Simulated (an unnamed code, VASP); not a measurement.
## One calculation of AlN, two programs

```
CELL_PARAMETERS angstrom
4.97817 0.00000 0.00000
0.00000 5.38470 0.00000
0.00000 0.00000 21.77215
ATOMIC_POSITIONS crystal
Al 0.98480 0.63650 0.32975
Al 0.48480 0.36350 0.32975
Al 0.00600 0.16447 0.39046
Al 0.50600 0.83553 0.39046
Al 0.00407 0.66544 0.46497
Al 0.50407 0.33456 0.46497
Al 0.00407 0.16544 0.53503
Al 0.50407 0.83456 0.53503
Al 0.00600 0.66447 0.60954
Al 0.50600 0.33553 0.60954
Al 0.98480 0.13650 0.67025
Al 0.48480 0.86350 0.67025
N 0.62840 0.66905 0.32099
N 0.12840 0.33095 0.32099
N 0.62415 0.16724 0.39249
N 0.12415 0.83276 0.39249
N 0.62158 0.66874 0.46389
N 0.12158 0.33126 0.46389
N 0.62158 0.16874 0.53611
N 0.12158 0.83126 0.53611
N 0.62415 0.66724 0.60751
N 0.12415 0.33276 0.60751
N 0.62840 0.16905 0.67901
N 0.12840 0.83095 0.67901
```

Alike in both runs: functional PBE; dispersion D3(BJ); k mesh 4 × 4 × 1; occupations gaussian, width 0.03 eV; no spin polarisation.

The unnamed code relaxed the structure, and its values are those at the end. VASP's run is a single point on that final structure, the one shown.

```csv
,VASP,unnamed code
version,VASP 6.6.1,unnamed code
potentials or method,"VASP PAW PBE potentials, release 64 (Al, N)","scalar-relativistic, plane waves, PAW"
plane-wave cutoff (eV),520,420
valence electrons in the cell,96,96
```

VASP gave:

* gap on the k mesh at the Fermi level (eV): 3.03
* least direct gap on the mesh (eV): 3.03
* rms of the force components (eV/Å): 0.009

Q: Estimate the unnamed code's values.

A: gap on the k mesh at the Fermi level (eV): 3.03; least direct gap on the mesh (eV): 3.03; rms of the force components (eV/Å): 0.008.

How long it took:

- unnamed code: 22 s of wall time on 1 NVIDIA H100 GPU, with 2 threads of an AMD EPYC 7R13 (Zen 3).

Each time is that of a single run on a shared host, so it is rough. The unnamed code's time covers its whole relaxation, of 5 steps. The unnamed code was a development build.
